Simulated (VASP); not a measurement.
# Ni: single point with RPBE

Crystal: Ni.

```xyz
2
Lattice="-2.9738 2.9741 1.2289 2.9741 -2.9738 1.2289 1.5494 1.5494 -1.2284" Properties=species:S:1:pos:R:3 pbc="T T T"
Ni    2.9740   -2.9737    1.2289
Ni   -0.7120    2.2617    0.6147
```

```
Program             : VASP 6.6.1
Task                : single point
Functional          : RPBE
Potentials or basis : VASP PAW PBE potentials, release 64 (Ni)
Cutoff              : 520 eV
k mesh              : 15 × 15 × 10
Occupations         : fermi-dirac, width 0.1 eV
Spin                : no spin polarisation
```

| Item | Value |
| --- | --- |
| Pressure | 0.1 GPa |
| Band gap on the k mesh | zero (band 10 reaches 8.99 eV, above the bottom of band 11 at 8.31 eV) |

Stress tensor (GPa, compression positive):
```
0.10 0.07 0.01
0.07 0.10 0.01
0.01 0.01 0.02
```

Levels at points of the mesh, in eV from the Fermi level:
| k point | band 8 | band 9 | band 10 | band 11 | band 12 | band 13 |
| --- | --- | --- | --- | --- | --- | --- |
| (0.00, 0.00, 0.00) | -1.25 | -0.54 | -0.51 | -0.39 | -0.03 | 5.38 |
| (0.00, 0.00, 0.50) | -0.52 | 0.04 | 0.04 | 2.27 | 2.27 | 10.53 |

Wall time 14 min on 1 thread of Oxide Virtual Turin-like Processor, on a shared host, peak memory 0.43 GiB.

Caveat: the PAW data sets were made with another functional, which shifts forces and pressure a little; the run has no spin polarisation. Spin polarisation is off, so any magnetic state and its effect on volume and gap are missing.
